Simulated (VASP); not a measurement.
# Li4NbO4 (I4/m) in VASP: a series of runs

The runs below take Li4NbO4 through single point, relaxation of cell and atoms, with PBEsol.

All numbers are computed with VASP 6.6.1; they aren't measurements. Logs are shortened: lines on timing, memory, paths and dates and some standing lists are left out, and cuts for length are marked.

### Step 1. The cell of the first run

The structure is tetragonal, space group I4/m (No. 87). The conventional cell has a = 7.633 Å, b = 7.633 Å, c = 3.262 Å, α = 90.00°, β = 90.00°, γ = 90.00°. Within 2.6 Å of Li (site symmetry m) lie 4 O at 1.92 to 2.06 Å and 2 Li at 2.52 Å. Nb (site symmetry 4/m) has 4 O at 1.93 Å within 2.6 Å. Within 2.5 Å of O (site symmetry m) lie 4 Li at 1.92 to 2.06 Å and 1 Nb at 1.93 Å.

### Step 2. Single point, PBEsol

File INCAR:

```
PREC = Accurate
ENCUT = 750
EDIFF = 1E-6
ISMEAR = 0
SIGMA = 0.1
LREAL = F
LASPH = T
NELM = 120
ALGO = Normal
ISIF = 2
LWAVE = F
LCHARG = F
GGA = PS
NBANDS = 34
GGA_COMPAT = F
```

File KPOINTS:

```
Automatic mesh
0
Gamma
  6 6 6
```

File POSCAR:

```
Li4NbO4
1.0
   -3.8164090803      3.8164090803      1.6309469580
    3.8164090803     -3.8164090803      1.6309469580
    3.8164090803      3.8164090803     -1.6309469580
Li Nb O
4 1 4
Direct
    0.3353647212      0.1575699273      0.4929346486
    0.8424300727      0.3353647212      0.1777947939
    0.1575699273      0.6646352788      0.8222052061
    0.6646352788      0.8424300727      0.5070653514
    0.0000000000      0.0000000000      0.0000000000
    0.7590949233      0.0789273105      0.8380222339
    0.9210726895      0.7590949233      0.6801676128
    0.0789273105      0.2409050767      0.3198323872
    0.2409050767      0.9210726895      0.1619777661
```

Potentials or basis: VASP PAW PBE potentials, release 64 (Li_sv, Nb_sv, O).

Launch:

```console
$ cat potpaw_PBE.64/Li_sv/POTCAR potpaw_PBE.64/Nb_sv/POTCAR potpaw_PBE.64/O/POTCAR > POTCAR
$ mpirun -np 1 vasp_std > vasp.out
```

OUTCAR:

```text
PREC = Accurate
   ENCUT = 750
   EDIFF = 1E-6
   ISMEAR = 0
   LREAL = F
   LASPH = T
   NELM = 120
   ISIF = 2
   GGA = PS

 ion  position               nearest neighbor table
   1  0.335  0.158  0.493-   7 1.92   7 1.92   9 1.94   8 2.06   4 2.52   4 2.52
   2  0.842  0.335  0.178-   9 1.92   9 1.92   8 1.94   6 2.06   3 2.52   3 2.52
   3  0.158  0.665  0.822-   6 1.92   6 1.92   7 1.94   9 2.06   2 2.52   2 2.52
   4  0.665  0.842  0.507-   8 1.92   8 1.92   6 1.94   7 2.06   1 2.52   1 2.52
   5  0.000  0.000  0.000-   6 1.93   9 1.93   8 1.93   7 1.93
   6  0.759  0.079  0.838-   3 1.92   3 1.92   5 1.93   4 1.94   2 2.06
   7  0.921  0.759  0.680-   1 1.92   1 1.92   5 1.93   3 1.94   4 2.06
   8  0.079  0.241  0.320-   4 1.92   4 1.92   5 1.93   2 1.94   1 2.06
   9  0.241  0.921  0.162-   2 1.92   2 1.92   5 1.93   1 1.94   3 2.06

  LATTYP: Found a body centered tetragonal cell.
 ALAT       =     7.6328181606
 C/A-ratio  =     0.4273511890

  Lattice vectors:

 A1 = (  -3.8164090803,   3.8164090803,   1.6309469580)
 A2 = (   3.8164090803,  -3.8164090803,   1.6309469580)
 A3 = (   3.8164090803,   3.8164090803,  -1.6309469580)

Analysis of symmetry for initial positions (statically):
=====================================================================
 Subroutine PRICEL returns:
 Original cell was already a primitive cell.

 Routine SETGRP: Setting up the symmetry group for a
 body centered tetragonal supercell.

 Subroutine GETGRP returns: Found  8 space group operations
 (whereof  8 operations were pure point group operations)
 out of a pool of 16 trial point group operations.

The static configuration has the point symmetry C_4h.

Analysis of symmetry for dynamics (positions and initial velocities):
=====================================================================
 Subroutine PRICEL returns:
 Original cell was already a primitive cell.

 Routine SETGRP: Setting up the symmetry group for a
 body centered tetragonal supercell.

 Subroutine GETGRP returns: Found  8 space group operations
 (whereof  8 operations were pure point group operations)
 out of a pool of 16 trial point group operations.

The dynamic configuration has the point symmetry C_4h.

 Subroutine INISYM returns: Found  8 space group operations
 (whereof  8 operations are pure point group operations),
 and found     1 'primitive' translations
[... 108 lines left out ...]
   NELM   =    120;   NELMIN=  2; NELMDL= -5     # of ELM steps
   EDIFF  = 0.1E-05   stopping-criterion for ELM
   LREAL  =      F    real-space projection
   EDIFFG = 0.1E-04   stopping-criterion for IOM
   NSW    =      0    number of steps for IOM
   IBRION =     -1    ionic relax: 0-MD 1-quasi-New 2-CG
   NFREE  =      0    steps in history (QN), initial steepest desc. (CG)
   ISIF   =      2    stress and relaxation
   ISYM   =      2    0-nonsym 1-usesym 2-fastsym
   POTIM  = 0.5000    time-step for ionic-motion
   TEBEG  =    0.0;   TEEND  =   0.0 temperature during run
   PSTRESS=    0.0 pullay stress
   NELECT =      49.0000    total number of electrons
   NUPDOWN=      -1.0000    fix difference up-down
   EMIN   =  10.00;   EMAX   =-10.00  energy-range for DOS
   EFERMI =   0.00;   METHOD = LEGACY
   ISMEAR =     0;   SIGMA  =   0.10  broadening in eV -4-tet -1-fermi 0-gaus
   EFERMI_NEDOS =   21; number of points for ismear=-14 and -15
   IALGO  =     38    algorithm
   IMIX   =      4    mixing-type and parameters
     AMIX     =   0.40;   BMIX     =  1.00
     AMIX_MAG =   1.60;   BMIX_MAG =  1.00
  volume/ion in A,a.u.               =      10.56        71.25
  Fermi-wavevector in a.u.,A,eV,Ry     =   1.312815  2.480861 23.449424  1.723484
  Thomas-Fermi vector in A             =   2.443181
   LORBIT       =      0    0 simple, 1 ext, 2 COOP (PROOUT), +10 PAW based schemes
   GGA     = PS    functional components
   LHFCALC =     F    Hartree Fock is set to
   AEXX    =    0.0000 exact exchange contribution
   IVDW    =     0    specifies the selected vdW correction
   LEPSILON=     F    determine dielectric tensor
   LRPA    =     F    only Hartree local field effects (RPA)
 non-spin polarized calculation
 Gauss-broadening in eV      SIGMA  =   0.10
  energy-cutoff  :      750.00
  volume of cell :       95.02
 maximum number of plane-waves:      4463
   NGX = 25   NGY = 25   NGZ = 25

 number of electron      49.0000004 magnetization

 Free energy of the ion-electron system (eV)
  ---------------------------------------------------
  ext. energy  EPLUGINS =         0.00000000
  ---------------------------------------------------
  free energy    TOTEN  =       -59.35075360 eV

  energy without entropy =      -59.35075360  energy(sigma->0) =      -59.35075360

 E-fermi :   3.2106     XC(G=0):  -9.9910

 val. band max:        2.7243475894   @ k =   0.1667   0.0000   0.0000
 cond. band min:       4.9417633447   @ k =  -0.3333  -0.3333   0.3333
 fundamental gap:      2.2174157553
 Fermi energy:         3.2105504154

 k-point     1 :       0.0000    0.0000    0.0000
  band No.  band energies     occupation
      1     -51.9207      2.00000
      2     -39.8644      2.00000
      3     -39.8361      2.00000
      4     -39.7925      2.00000
      5     -39.7925      2.00000
      6     -28.2393      2.00000
[... 877 lines left out ...]
     33      12.4821      0.00000
     34      12.6182      0.00000

 [... further k-points ...]
[... 5 lines left out ...]
  --------------------------------------------------------------------------------------
  -------------------------------------------------------------------------------------
  Total       -0.1756568     -0.1756568     -0.2201912     -0.0000000     -0.0000000      0.0000000
  in kB       -2.9618693     -2.9618693     -3.7127948     -0.0000003     -0.0000000      0.0000000
  external PRESSURE =      -3.2121778 kB  Pullay stress =       0.0000000 kB

 VOLUME and BASIS-vectors are now :
 -----------------------------------------------------------------------------
  energy-cutoff  :      750.00
  volume of cell :       95.02
      direct lattice vectors                 reciprocal lattice vectors
    -3.816409080  3.816409080  1.630946958     0.000000000  0.131013209  0.306570362
     3.816409080 -3.816409080  1.630946958     0.131013209  0.000000000  0.306570362
     3.816409080  3.816409080 -1.630946958     0.131013209  0.131013209  0.000000000

 POSITION                                       TOTAL-FORCE (eV/Angst)
 -----------------------------------------------------------------------------------
      1.20270      2.55978     -0.00000         0.000081     -0.032155      0.000000
     -1.25663      2.61371      1.63095        -0.032155     -0.000081      0.000000
      5.07304      1.20270      0.00000         0.032155      0.000081     -0.000000
      2.61371      1.25663      1.63095        -0.000081      0.032155      0.000000
      0.00000      0.00000      0.00000         0.000000      0.000000      0.000000
      0.60244      5.79403     -0.00000         0.020832     -0.003796     -0.000000
      1.97762      3.21397      1.63095        -0.003796     -0.020832     -0.000000
      1.83878      0.60244      0.00000         0.003796      0.020832      0.000000
      3.21397     -1.97762      1.63095        -0.020832      0.003796      0.000000
 -----------------------------------------------------------------------------------
    total drift:                                0.000000     -0.000000      0.000000

  FREE ENERGIE OF THE ION-ELECTRON SYSTEM (eV)
  ---------------------------------------------------
  free  energy   TOTEN  =       -59.3507535964 eV

  energy  without entropy=      -59.3507535964  energy(sigma->0) =      -59.35075360
```

OSZICAR:

```text
N       E                     dE             d eps       ncg     rms          rms(c)
DAV:   1     0.574386673206E+03    0.57439E+03   -0.29485E+04  2448   0.198E+03
DAV:   2    -0.110410493941E+02   -0.58543E+03   -0.54854E+03  2966   0.556E+02
DAV:   3    -0.653834072402E+02   -0.54342E+02   -0.53565E+02  3752   0.149E+02
DAV:   4    -0.710721058797E+02   -0.56887E+01   -0.56581E+01  4264   0.437E+01
DAV:   5    -0.714501538462E+02   -0.37805E+00   -0.37794E+00  3656   0.808E+00    0.201E+01
DAV:   6    -0.595894170437E+02    0.11861E+02   -0.49013E+01  3328   0.432E+01    0.795E+00
DAV:   7    -0.594159771344E+02    0.17344E+00   -0.49824E+00  3784   0.136E+01    0.422E+00
DAV:   8    -0.593683095679E+02    0.47668E-01   -0.70240E-01  3912   0.604E+00    0.129E+00
DAV:   9    -0.593480537880E+02    0.20256E-01   -0.80236E-02  3632   0.246E+00    0.479E-01
DAV:  10    -0.593501245268E+02   -0.20707E-02   -0.20604E-02  3432   0.859E-01    0.130E-01
DAV:  11    -0.593505920786E+02   -0.46755E-03   -0.22250E-03  4004   0.307E-01    0.695E-02
DAV:  12    -0.593507587218E+02   -0.16664E-03   -0.52208E-04  3208   0.218E-01    0.349E-02
DAV:  13    -0.593507518881E+02    0.68338E-05   -0.55622E-05  3810   0.626E-02    0.126E-02
DAV:  14    -0.593507535937E+02   -0.17057E-05   -0.10961E-05  3216   0.254E-02    0.444E-03
DAV:  15    -0.593507535964E+02   -0.26384E-08   -0.18323E-06  2538   0.135E-02
   1 F= -.59350754E+02 E0= -.59350754E+02  d E =-.116975E-12
```

stdout:

```text
POSCAR found type information on POSCAR LiNbO
 POSCAR found :  3 types and       9 ions
 scaLAPACK will be used
 -----------------------------------------------------------------------------
|                                                                             |
|                                                                             |
|     You enforced a specific xc type in the INCAR file but a different       |
|     I HOPE YOU KNOW WHAT YOU ARE DOING!                                     |
|                                                                             |
 -----------------------------------------------------------------------------

 LDA part: xc-table for (Slater+PW92), standard interpolation
 POSCAR, INCAR and KPOINTS ok, starting setup
 FFT: planning ... GRIDC
 FFT: planning ... GRID_SOFT
 FFT: planning ... GRID
 WAVECAR not read
 entering main loop
```

Wall time 7.7 min (1 thread of Oxide Virtual Turin-like, shared host); peak memory 0.41 GiB.

What came out:

- Free energy: -59.3508 eV
- Pressure: -0.3 GPa
- Largest force: 0.032 eV/Å
- Band gap on the k mesh: zero (an odd number of electrons rules out a gap without spin polarisation)

Forces on the atoms (eV/Å):
```
Li   0.000 -0.032  0.000
Li  -0.032  0.000  0.000
Li   0.032  0.000  0.000
Li   0.000  0.032  0.000
Nb   0.000  0.000  0.000
O    0.021 -0.004  0.000
O   -0.004 -0.021  0.000
O    0.004  0.021  0.000
O   -0.021  0.004  0.000
```

Stress tensor (GPa, compression positive):
```
-0.30  0.00  0.00
 0.00 -0.30  0.00
 0.00  0.00 -0.37
```

Levels at points of the mesh, in eV from the Fermi level:
```csv
k point,band 22,band 23,band 24,band 25,band 26,band 27,band 28,band 29
"(0.00, 0.00, 0.00)",-1.96,-1.57,-1.43,-1.43,3.17,3.17,3.52,4.56
"(0.50, 0.00, 0.00)",-1.87,-1.77,-1.73,2.11,2.17,3.70,4.57,5.18
"(0.50, 0.50, 0.00)",-1.87,-1.79,-1.70,-1.51,3.14,3.20,3.56,5.08
"(0.50, 0.50, 0.50)",-1.90,-1.90,-1.85,-1.25,3.10,3.20,3.20,5.18
```

Caveat: the PAW data sets were made with another functional, which shifts forces and pressure a little; an odd number of electrons without spin polarisation forces a metal; a magnetic or distorted state may lie lower.

### Step 3. Single point, PBEsol

This run uses another cell than the first one, of 11.07 Å³/atom.

File INCAR:

```
ALGO = Normal ; EDIFF = 1E-6
ENCUT = 750 ; GGA = PS
GGA_COMPAT = False ; ISIF = 2
ISMEAR = 0 ; LASPH = True
LCHARG = True ; LELF = True
LREAL = False ; LVHAR = True
LWAVE = False ; NBANDS = 34
NELM = 120 ; PREC = Accurate
SIGMA = 0.1
```

File KPOINTS:

```
k-points
0
Gamma
  6 6 6
```

File POSCAR:

```
Li4NbO4
1.0
   -3.8664420000      3.8664420000      1.6667370000
    3.8664420000     -3.8664420000      1.6667370000
    3.8664420000      3.8664420000     -1.6667370000
Li Nb O
4 1 4
Direct
    0.3363680000      0.1588040000      0.4951720000
    0.8411960000      0.3363680000      0.1775640000
    0.1588040000      0.6636320000      0.8224360000
    0.6636320000      0.8411960000      0.5048280000
    0.0000000000      0.0000000000      0.0000000000
    0.7572890000      0.0781890000      0.8354780000
    0.9218110000      0.7572890000      0.6791000000
    0.0781890000      0.2427110000      0.3209000000
    0.2427110000      0.9218110000      0.1645220000
```

Potentials or basis: VASP PAW PBE potentials, release 64 (Li_sv, Nb_sv, O).

Launch:

```console
$ cat potpaw_PBE.64/Li_sv/POTCAR potpaw_PBE.64/Nb_sv/POTCAR potpaw_PBE.64/O/POTCAR > POTCAR
$ mpirun -np 1 vasp_std > vasp.out
```

It took 8.8 min on 1 thread of Oxide Virtual Turin-like, shared host; peak memory 0.44 GiB.

It converged, with:

| Property | Result |
| --- | --- |
| Free energy | -59.2425 eV |
| Pressure | -6.4 GPa |
| Largest force | 0.841 eV/Å |
| Band gap on the k mesh | zero (an odd number of electrons rules out a gap without spin polarisation) |

Forces in eV/Å, atoms in the order of the input:
```
Li  -0.007 -0.059  0.000
Li  -0.059  0.007  0.000
Li   0.059 -0.007  0.000
Li   0.007  0.059  0.000
Nb   0.000  0.000  0.000
O   -0.201  0.817  0.000
O    0.817  0.201  0.000
O   -0.817 -0.201  0.000
O    0.201 -0.817  0.000
```

Stress tensor (GPa, compression positive):
```
-7.94  0.00  0.00
 0.00 -7.94  0.00
 0.00  0.00 -3.39
```

Levels at points of the mesh, in eV from the Fermi level:
```
           k point  band 22  band 23  band 24  band 25  band 26  band 27  band 28  band 29
(0.00, 0.00, 0.00)    -1.92    -1.55    -1.41    -1.41     2.86     2.86     3.24     4.40
(0.50, 0.00, 0.00)    -1.84    -1.75    -1.68     1.93     1.97     3.40     4.10     4.87
(0.50, 0.50, 0.00)    -1.84    -1.72    -1.68    -1.51     2.83     2.89     3.28     5.00
(0.50, 0.50, 0.50)    -1.90    -1.90    -1.80    -1.23     2.88     2.88     2.93     4.98
```

Caveat: the cell stands under tension; the PAW data sets were made with another functional, which shifts forces and pressure a little; an odd number of electrons without spin polarisation forces a metal; a magnetic or distorted state may lie lower.

### Step 4. Relaxation of cell and atoms, PBEsol

This run uses another cell than the first one, of 11.07 Å³/atom.

File INCAR:

```
  PREC = Accurate
  ENCUT = 750
  EDIFF = 1E-7
  ISMEAR = 0
  SIGMA = 0.1
  LREAL = F
  LASPH = T
  NELM = 120
  ALGO = Normal
  ISIF = 3
  LWAVE = F
  LCHARG = F
  GGA = PS
  IBRION = 2
  NSW = 100
  EDIFFG = -0.05
  GGA_COMPAT = F
  NELMIN = 4
```

File KPOINTS:

```
regular mesh
0
Gamma
  6 6 6
```

POSCAR is that of step 3.

Launch:

```console
$ cat potpaw_PBE.64/Li_sv/POTCAR potpaw_PBE.64/Nb_sv/POTCAR potpaw_PBE.64/O/POTCAR > POTCAR
$ mpirun -np 1 vasp_std > vasp.out
```

Wall time 34 min (1 thread of Oxide Virtual Turin-like, shared host); peak memory 0.49 GiB.

It converged, with:

```
Free energy                           : -59.3568 eV
Relaxed volume                        : 10.52 Å³/atom
Relaxed cell                          : a = 5.625 Å, b = 5.625 Å, c = 5.625 Å, α = 94.84°, β = 94.84°, γ = 146.22°
Space group after relaxing (to 0.1 Å) : I4/m (No. 87)
Energy gained by relaxing             : 12.7 meV/atom
Ionic steps                           : 7
Pressure after relaxing               : 0.0 GPa
Largest force after relaxing          : 0.045 eV/Å
Band gap on the k mesh                : zero (an odd number of electrons rules out a gap without spin polarisation)
```

Forces on the atoms (eV/Å):
```
Li  -0.039 -0.022  0.000
Li  -0.022  0.039  0.000
Li   0.022 -0.039  0.000
Li   0.039  0.022  0.000
Nb   0.000  0.000  0.000
O    0.013  0.018  0.000
O    0.018 -0.013  0.000
O   -0.018  0.013  0.000
O   -0.013 -0.018  0.000
```

Stress tensor (GPa, compression positive):
```
 0.08  0.00  0.00
 0.00  0.08  0.00
 0.00  0.00 -0.10
```

Step by step:
```
step  energy change (eV)  largest force (eV/Å)  pressure (GPa)  volume (Å³)
   1              0.0000                0.8400           -6.43        99.67
   2              0.0797                1.8398            7.28        93.38
   3             -0.0962                0.1904           -1.20        96.87
   4             -0.0962                0.2120           -1.08        96.81
   5             -0.1104                0.0904           -0.46        95.58
   6             -0.1137                0.0530            0.04        94.67
   7             -0.1143                0.0446            0.02        94.67
```

Final structure:
```
CELL_PARAMETERS angstrom
-3.80569 3.80569 1.63411
3.80569 -3.80569 1.63411
3.80569 3.80569 -1.63411
ATOMIC_POSITIONS crystal
Li 0.33580 0.15867 0.49447
Li 0.84133 0.33580 0.17713
Li 0.15867 0.66420 0.82287
Li 0.66420 0.84133 0.50553
Nb 0.00000 0.00000 0.00000
O 0.75840 0.07888 0.83727
O 0.92112 0.75840 0.67952
O 0.07888 0.24160 0.32048
O 0.24160 0.92112 0.16273
```

Levels at points of the mesh, in eV from the Fermi level:
```csv
k point,band 22,band 23,band 24,band 25,band 26,band 27,band 28,band 29
"(0.00, 0.00, 0.00)",-2.04,-1.63,-1.48,-1.48,3.09,3.09,3.46,4.57
"(0.50, 0.00, 0.00)",-1.92,-1.83,-1.80,2.06,2.11,3.64,4.49,5.08
"(0.50, 0.50, 0.00)",-1.95,-1.85,-1.77,-1.57,3.06,3.13,3.51,5.09
"(0.50, 0.50, 0.50)",-1.95,-1.95,-1.92,-1.31,3.06,3.12,3.12,5.18
```

Caveat: the PAW data sets were made with another functional, which shifts forces and pressure a little; an odd number of electrons without spin polarisation forces a metal; a magnetic or distorted state may lie lower; the relaxation stopped at a loose force limit of 0.05 eV/Å, so its end isn't a converged minimum.

### Step 5. Summary

| task | cell | gap on the mesh (eV) | pressure (GPa) | largest force (eV/Å) |
| --- | --- | --- | --- | --- |
| single point | a = 5.638 Å, angles 94.8, 94.8, 146.4°, 9 atoms, atomic positions A | none | -0.3 | 0.03 |
| single point | a = 5.716 Å, angles 94.9, 94.9, 146.1°, 9 atoms, atomic positions B | none | -6.4 | 0.84 |
| relaxation of cell and atoms | relaxed from a = 5.716 Å, angles 94.9, 94.9, 146.1°, 9 atoms, atomic positions B | none | 0.0 | 0.04 |

Alike in all rows: level PBEsol; potentials or basis VASP PAW PBE potentials, release 64 (Li_sv, Nb_sv, O); no spin polarisation; k mesh 6 × 6 × 6; cutoff (eV) 750; smearing gaussian 0.1 eV.

Caveats: the PAW data sets were made with another functional, which shifts forces and pressure a little; an odd number of electrons without spin polarisation forces a metal; a magnetic or distorted state may lie lower; the cell stands under tension (at least some runs); the relaxation stopped at a loose force limit of 0.05 eV/Å, so its end isn't a converged minimum (at least some runs).

Absolute energies hang on the potentials; compare differences alone.

The gap in the log of VASP goes by the Fermi energy; the results here count the filled bands.